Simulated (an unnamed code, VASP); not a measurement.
As: VASP beside the unnamed code

```xyz
4
Lattice="2.9580 0.0000 0.0000 -1.4790 2.5617 0.0000 0.0000 0.0000 9.6608" Properties=species:S:1:pos:R:3 pbc="T T T"
As    0.0000    0.0000    0.0000
As    0.0000    0.0000    4.8304
As    0.0000    1.7078    2.4152
As    1.4790    0.8539    7.2456
```

Alike in both runs: task relaxation of cell and atoms; functional r2SCAN; k mesh 12 × 12 × 4; occupations fermi-dirac, width 0.1 eV; no spin polarisation.

|  | VASP | unnamed code |
| --- | --- | --- |
| version | VASP 6.6.1 | unnamed code |
| potentials or method | VASP PAW PBE potentials, release 64 (As) | plane waves (500 eV) with PAW, scalar-relativistic |
| plane-wave cutoff (eV) | 550 | 500 |
| valence electrons in the cell | 20 | 60 |

```csv
,VASP,unnamed code,unnamed code less VASP
relaxed volume (Å³/atom),19.04,19.07,+0.039
relaxed length of the cell vector where the two differ most in proportion (Å),10.059,10.068,+0.0088
```

VASP's potentials were made for PBE, not for r2SCAN. VASP's potentials hold 20 valence electrons a cell and the unnamed code's 60, so a difference there can come from the potentials and not from the codes.

Noted on VASP's run: too few bands were computed for a metal, which touches its energy and stress.

Cost of the runs:

|  | VASP | unnamed code |
| --- | --- | --- |
| wall time | not given | 115 s |
| run on | 1 core | 1 thread |
| processor | virtual AMD Turin | Intel Xeon Platinum 8259CL (Skylake/Cascade Lake) |
| launch command | `mpirun -np 1 vasp_std > vasp.out` | `dft run input.yaml --threads 1 --pin off --max-ram 3584MiB --backend cpu --events-out ev --progress --plain --runs-dir out` |

Each run was timed once on a shared host, so it is rough. The unnamed code's time covers its whole relaxation, of 6 steps. The unnamed code was a development build. These times show the scale of the cost.
